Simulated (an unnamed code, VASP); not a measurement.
**Two plane-wave programs on WC**

```xyz
2
Lattice="2.9005 0.0000 0.0544 -1.4503 2.5119 -0.0272 0.0530 0.0000 2.8290" Properties=species:S:1:pos:R:3 pbc="T T T"
W     0.0000    0.0000    0.0000
C     1.4768    0.8373    1.4417
```

Change from the starting cell: strain +0.0375 x Voigt [0, 0, 0, 0, 1, 0], atoms carried along.

Alike in both runs: task single point; functional PBE; k mesh 18 × 18 × 16; occupations gaussian, width 0.15 eV; no spin polarisation.

|  | VASP | unnamed code |
| --- | --- | --- |
| version | VASP 6.6.1 | unnamed code |
| potentials or method | VASP PAW PBE potentials, release 64 (W_sv, C) | scalar-relativistic, plane waves, PAW |
| plane-wave cutoff (eV) | 520 | 420 |
| valence electrons in the cell | 18 | 18 |

VASP gave:

| Quantity | Value |
| --- | --- |
| gap on the k mesh at the Fermi level (eV) | none |
| pressure (GPa) | 10.2 |
| traceless stress, the component that is largest in VASP (GPa) | -12.05 |
| rms of the force components (eV/Å) | 0.025 |

Task: What did the unnamed code give for the same quantities?

Result: gap on the k mesh at the Fermi level (eV): none; pressure (GPa): 9.1; traceless stress, the component that is largest in VASP (GPa): -12.00; rms of the force components (eV/Å): 0.025.

Atom by atom the forces differ by 0.000 eV/Å (rms over components). A gap of «none» marks a metal or a gap that the smearing closes.

Neither program's run includes spin-orbit coupling.

Run times:

|  | VASP | unnamed code |
| --- | --- | --- |
| wall time | not given | 35 s |
| run on | 1 core | 1 thread |
| processor | Intel Xeon 8259CL | Arm Neoverse V1 |
| launch command | `mpirun -np 1 vasp_std > vasp.out` | `dft run input.yaml --threads 1 --pin off --max-ram 2560MiB --backend cpu --events-out ev --progress --plain --runs-dir out` |

Each time is that of a single run on a host shared with other jobs, which can slow it. A time includes anything else that the run computed. The unnamed code was a development build. These times show the scale of the cost.
